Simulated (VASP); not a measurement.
**Ti2O3: single point with PBEsol**

Ti2O3:

```
CELL_PARAMETERS angstrom
2.52330 1.45683 4.63291
-2.52330 1.45683 4.63291
0.00000 -2.91366 4.63291
ATOMIC_POSITIONS crystal
Ti 0.84539 0.84539 0.84539
Ti 0.65461 0.65461 0.65461
Ti 0.15461 0.15461 0.15461
Ti 0.34539 0.34539 0.34539
O 0.06165 0.43835 0.75000
O 0.75000 0.06165 0.43835
O 0.43835 0.75000 0.06165
O 0.93835 0.56165 0.25000
O 0.25000 0.93835 0.56165
O 0.56165 0.25000 0.93835
```

```json
{"Program": "VASP 6.6.1", "Task": "single point", "Functional": "PBEsol", "Potentials or basis": "VASP PAW PBE potentials, release 64 (Ti_sv, O)", "Cutoff": "520 eV", "k mesh": "12 × 12 × 12", "Occupations": "gaussian, width 0.1 eV", "Spin": "no spin polarisation", "Dipole correction": "no", "Further INCAR settings": "ALGO = Normal; EDIFF = 1e-06; NBANDS = 53"}
```

```json
{
  "Pressure": "-0.3 GPa",
  "Largest force": "0.027 eV/Å",
  "Band gap on the k mesh": "zero (bands 42 and 43 overlap by 0.60 eV)"
}
```

Forces in eV/Å, atoms in the order of the input:
```
Ti   0.000  0.000  0.027
Ti   0.000  0.000 -0.027
Ti   0.000  0.000 -0.027
Ti   0.000  0.000  0.027
O    0.008  0.000  0.000
O   -0.004  0.007  0.000
O   -0.004 -0.007  0.000
O   -0.008  0.000  0.000
O    0.004 -0.007  0.000
O    0.004  0.007  0.000
```

Levels at points of the mesh, in eV from the Fermi level:
| k point | band 39 | band 40 | band 41 | band 42 | band 43 | band 44 | band 45 | band 46 |
| --- | --- | --- | --- | --- | --- | --- | --- | --- |
| (0.00, 0.00, 0.00) | -4.10 | -4.07 | -0.84 | -0.08 | -0.08 | 0.47 | 0.47 | 0.49 |
| (0.50, 0.00, 0.00) | -4.27 | -4.27 | -0.68 | -0.68 | 0.37 | 0.37 | 0.69 | 0.69 |
| (0.50, 0.50, 0.00) | -4.69 | -4.27 | -0.78 | -0.59 | 0.00 | 0.02 | 0.57 | 0.88 |
| (0.50, 0.50, 0.50) | -4.76 | -4.76 | 0.52 | 0.52 | 0.52 | 0.52 | 0.53 | 0.53 |

Run time: 14 min on 1 thread of Intel(R) Xeon(R) 6975P-C (Granite Rapids), on a shared host, peak memory 0.78 GiB.

Caveat: the PAW data sets were made with another functional, which shifts forces and pressure a little; semilocal functionals often make such compounds metallic where correlation or magnetic order opens a gap, which also shifts bond lengths.
